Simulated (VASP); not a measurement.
The system is SbMo3.

```xyz
8
Lattice="5.9464 0.0000 0.0000 -2.9732 5.1498 0.0000 0.0000 0.0000 4.7729" Properties=species:S:1:pos:R:3 pbc="T T T"
Sb    0.0000    3.4332    1.1932
Sb    2.9732    1.7166    3.5797
Mo    2.9732    3.4297    1.1932
Mo   -1.4836    4.2897    3.5797
Mo    1.4896    0.8600    1.1932
Mo    0.0000    1.7200    3.5797
Mo    4.4568    0.8600    1.1932
Mo    1.4836    4.2897    3.5797
```

| Quantity | Value |
| --- | --- |
| Program | VASP 6.6.1 |
| Task | relaxation of cell and atoms |
| Functional | PBE |
| Potentials or basis | VASP PAW PBE potentials, release 64 (Sb, Mo_sv) |
| Cutoff | 600 eV |
| k mesh | 3 × 3 × 4 |
| Occupations | gaussian, width 0.1 eV |
| Spin | no spin polarisation |

At the start: pressure -14.1 GPa; volume 18.27 Å³/atom.

How do energy, volume and symmetry change on relaxing?

Over 9 steps the energy falls by 105.7 meV/atom and the volume is 16.88 Å³/atom (-7.6 %); space group P6_3/mmc (No. 194, to 0.1 Å) before and after.

The path:
```tsv
step	energy change (eV)	largest force (eV/Å)	pressure (GPa)	volume (Å³)
1	0.0000	0.6788	-14.13	146.16
2	1.8892	0.2778	49.76	114.56
3	-0.6709	0.5612	0.72	134.30
4	-0.6729	0.5507	1.55	133.80
5	-0.8397	0.0978	1.30	134.13
6	-0.8413	0.0394	1.36	134.16
7	-0.8329	0.0796	-2.42	136.65
8	-0.8452	0.0534	-0.05	135.03
9	-0.8459	0.0320	-0.01	135.04
```

Final structure:
```yaml
crystal:
  lattice:
    - [5.67020, 0.00000, 0.00000]
    - [-2.83510, 4.91054, 0.00000]
    - [0.00000, 0.00000, 4.84989]
  atoms:
    - { symbol: Sb, position: [0.33333, 0.66667, 0.25000] }
    - { symbol: Sb, position: [0.66667, 0.33333, 0.75000] }
    - { symbol: Mo, position: [0.83714, 0.67429, 0.25000] }
    - { symbol: Mo, position: [0.16286, 0.83714, 0.75000] }
    - { symbol: Mo, position: [0.32571, 0.16286, 0.25000] }
    - { symbol: Mo, position: [0.16286, 0.32571, 0.75000] }
    - { symbol: Mo, position: [0.83714, 0.16286, 0.25000] }
    - { symbol: Mo, position: [0.67429, 0.83714, 0.75000] }
```

Caveat: the k points lie up to 0.43 Å⁻¹ apart in the final cell, too coarse for converged energies and pressures of a metal.

Time and hardware: the PBE cell relaxation behind this (8 atoms in its input) took 7.3 min of wall time on one MPI rank of Intel Xeon 6975P-C (Granite Rapids). Launch command: `mpirun -np 1 vasp_std > vasp.out`. The host was shared with other jobs, which can slow a run.
